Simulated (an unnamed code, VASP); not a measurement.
**MgSnO2: VASP beside the unnamed code**

File INCAR:

```
SYSTEM = MgSnO2
ALGO     = Normal         ! electronic algorithm
EDIFF    = 1E-6           ! SCF threshold, eV
EDIFFG   = -0.01          ! ionic threshold
ENCUT    = 600            ! plane-wave cutoff, eV
GGA      = PE             ! functional
IBRION   = 2              ! ionic algorithm
ISIF     = 3              ! what is computed and relaxed
ISMEAR   = 0              ! smearing method
LASPH    = .TRUE.         ! aspherical terms in the spheres
LCHARG   = .FALSE.        ! write CHGCAR
LREAL    = .FALSE.        ! projectors in reciprocal space
LWAVE    = .FALSE.        ! write WAVECAR
NELM     = 80             ! most SCF steps
NSW      = 100            ! ionic steps
PREC     = Accurate       ! precision mode
SIGMA    = 0.02           ! smearing width, eV
```

Contents of KPOINTS:

```
k-points
0
G
  12 12 6
  0 0 0
```

The input POSCAR:

```
MgSnO2
1.0
    3.1842744927      0.0000000000      0.0000000000
   -1.5921372463      2.7576626033      0.0000000000
    0.0000000000      0.0000000000      5.9367077384
Mg Sn O
1 1 2
Direct
    0.0000000000      0.0000000000      0.0000000000
    0.0000000000      0.0000000000      0.5000000000
    0.3333333333      0.6666666667      0.8016739678
    0.6666666667      0.3333333333      0.1983260322
```

Input for the unnamed code:

```yaml
crystal:
  lattice:
    - [3.1842744927, 0.0, 0.0]
    - [-1.5921372463, 2.7576626033, 0.0]
    - [0.0, 0.0, 5.9367077384]
  atoms:
    - { symbol: Mg, position: [0.0, 0.0, 0.0] }
    - { symbol: Sn, position: [0.0, 0.0, 0.5] }
    - { symbol: O, position: [0.3333333333, 0.6666666667, 0.8016739678] }
    - { symbol: O, position: [0.6666666667, 0.3333333333, 0.1983260322] }
basis:
  ecutwfc: 420
kpoints:
  mp_grid: { grid: [12, 12, 6] }
hamiltonian:
  xc: pbe
scf:
  occupations: { method: gaussian, width: 0.02 }
output:
  forces: true
  stress: true
  eigenvalues: true
relax:
  adjacent_minimum: "off"
  f_tol: 0.01
  max_steps: 80
  cell: { stress_tol: 0.05 }
```

Alike in both runs: task relaxation of cell and atoms; functional PBE; k mesh 12 × 12 × 6; occupations gaussian, width 0.02 eV; no spin polarisation.

|  | VASP | unnamed code |
| --- | --- | --- |
| version | VASP 6.6.1 | unnamed code |
| potentials or method | VASP PAW PBE potentials, release 64 (Mg, Sn_d, O) | scalar-relativistic, plane waves, PAW |
| plane-wave cutoff (eV) | 600 | 420 |
| valence electrons in the cell | 28 | 36 |

|  | VASP | unnamed code | unnamed code less VASP |
| --- | --- | --- | --- |
| gap on the k mesh at the Fermi level, each at its own relaxed structure (eV) | 0.40 | 0.43 | +0.028 |
| relaxed volume (Å³/atom) | 12.98 | 13.04 | +0.054 |
| relaxed length of the cell vector where the two differ most in proportion (Å) | 3.178 | 3.184 | +0.0057 |

VASP's potentials hold 28 valence electrons a cell and the unnamed code's 36, so a difference there can come from the potentials and not from the codes.

Time and hardware:

- unnamed code: 22 s of wall time on 1 thread of an Arm Neoverse V2, started by `dft run input.yaml --threads 1 --pin off --max-ram 2048MiB --backend cpu --events-out ev --progress --plain --runs-dir out`.

Each time is that of a single run on a shared host, so it is rough. The unnamed code's time covers its whole relaxation, of 4 steps. The unnamed code was a development build. These times show the scale of the cost.
